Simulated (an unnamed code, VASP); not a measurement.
**One calculation of SiRu, two programs**

```
Ru Si
1.0
     2.91612    0.00000    0.00000
     0.00000    2.91612    0.00000
     0.00000    0.00000    2.91612
Ru Si
1 1
Direct
  0.00000 0.00000 0.00000
  0.50000 0.50000 0.50000
```

Alike in both runs: functional PBEsol; k mesh 9 × 9 × 9; occupations fermi-dirac, width 0.05 eV; no spin polarisation; Hubbard terms Ru d U = 2.0 eV.

|  | VASP | unnamed code |
| --- | --- | --- |
| version | VASP 6.6.1 | unnamed code |
| potentials or method | VASP PAW PBE potentials, release 64 (Ru_pv, Si), cutoff 500 eV | all-electron LAPW, scalar-relativistic |
| task | single point | density of states |

VASP gave:

* gap on the k mesh at the Fermi level (eV): none
* pressure (GPa): -3.6

Question: What did the unnamed code give for the same quantities?

Answer: gap on the k mesh at the Fermi level (eV): none; pressure (GPa): -3.2.

VASP's potentials were made for PBE, not for PBEsol. The programs project onto different local orbitals, so the same U acts differently, and such runs can settle in different states. A gap of «none» marks a metal or a gap that the smearing closes. The unnamed code ran all-electron here, and VASP with PAW potentials.

Noted on the unnamed code's run: U is the effective U less J, on atomic orbitals that reach past the spheres.

How long it took:

|  | VASP | unnamed code |
| --- | --- | --- |
| wall time | not given | 8.9 s |
| run on | 1 core | 1 thread |
| processor | Intel Xeon Platinum 8375C (Ice Lake) | Arm Neoverse V1 |
| launch command | `mpirun -np 1 vasp_std > vasp.out` | `dft run input.yaml --threads 1 --pin off --max-ram 3072MiB --backend cpu --events-out ev --progress --plain --runs-dir out` |

Each run was timed once on a shared host, so it is rough. A time includes anything else that the run computed. The unnamed code was a development build.
